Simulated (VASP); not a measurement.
A run of VASP 6.6.1 is set up as follows.

The input INCAR:

```
PREC = Accurate
ENCUT = 600
EDIFF = 1E-6
ISMEAR = 0
SIGMA = 0.02
LREAL = False
LASPH = True
NELM = 120
ALGO = Normal
ISIF = 2
LWAVE = False
LCHARG = False
GGA = PE
IVDW = 12
NBANDS = 16
GGA_COMPAT = False
```

Contents of KPOINTS:

```
regular mesh
0
Gamma
  9 9 4
```

The input POSCAR:

```
BN
1.0
    2.4982400000      0.0000000000      0.0000000000
   -1.2491200000      2.1635393048      0.0000000000
    0.0000000000      0.0000000000      6.6357000000
B N
2 2
Direct
    0.3333333333      0.6666666667      0.2500000000
    0.6666666667      0.3333333333      0.7500000000
    0.3333333333      0.6666666667      0.7500000000
    0.6666666667      0.3333333333      0.2500000000
```

Potentials or basis: VASP PAW PBE potentials, release 64 (B, N).

Launch:

```console
$ cat potpaw_PBE.64/B/POTCAR potpaw_PBE.64/N/POTCAR > POTCAR
$ mpirun -np 1 vasp_std > vasp.out
```

What does it give for the band gap on the k mesh?

4.41 eV (least direct gap 4.66 eV).

Estimate the dispersion energy per atom.

-0.142 eV.

What does it give for the pressure?

2.3 GPa.

Stress tensor (GPa, compression positive):
```
 3.56  0.00  0.00
 0.00  3.56  0.00
 0.00  0.00 -0.34
```

A k mesh can miss the band edges. PBE gaps usually lie below the measured ones, often by a third to a half.

Time and hardware: the PBE+D3(BJ) single point behind this (4 atoms in its input) took 31 s on one MPI rank of Intel Xeon 8481C. The host was shared with other jobs, which can slow a run.
